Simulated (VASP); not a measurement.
Here is a VASP 6.6.1 calculation.

Contents of INCAR:

```
SYSTEM = Ru2Pt
PREC = Accurate
ENCUT = 500
EDIFF = 1E-6
ISMEAR = 0
SIGMA = 0.2
LREAL = .FALSE.
LASPH = .TRUE.
NELM = 120
ALGO = Normal
ISIF = 2
LWAVE = .FALSE.
LCHARG = .FALSE.
GGA = PE
NBANDS = 26
GGA_COMPAT = .FALSE.
```

The input KPOINTS:

```
regular mesh
0
G
  6 6 6
  0 0 0
```

POSCAR

```
Ru2Pt
1.0
    0.0000000000      2.9613727901      2.9613727901
    2.9613727901      0.0000000000      2.9613727901
    2.9613727901      2.9613727901      0.0000000000
Ru Pt
2 1
Direct
    0.2500000000      0.2500000000      0.2500000000
    0.7500000000      0.7500000000      0.7500000000
    0.5000000000      0.5000000000      0.5000000000
```

Potentials or basis: VASP PAW PBE potentials, release 64 (Ru_pv, Pt).

Run with:

```console
$ cat potpaw_PBE.64/Ru_pv/POTCAR potpaw_PBE.64/Pt/POTCAR > POTCAR
$ mpirun -np 1 vasp_std > vasp.out
```

(1) What does it give for the band gap on the k mesh?

(2) What does it give for the pressure?

Answers

(1) zero (bands 19 and 20 overlap by 1.11 eV).

(2) -0.3 GPa.

Caveat: spin-orbit coupling is left out, which moves the levels of the heavy elements.

Run time: the PBE single point behind this (3 atoms in its input) took 22 s on one MPI rank of Intel Xeon (Emerald Rapids). The host was shared with other jobs, which can slow a run.
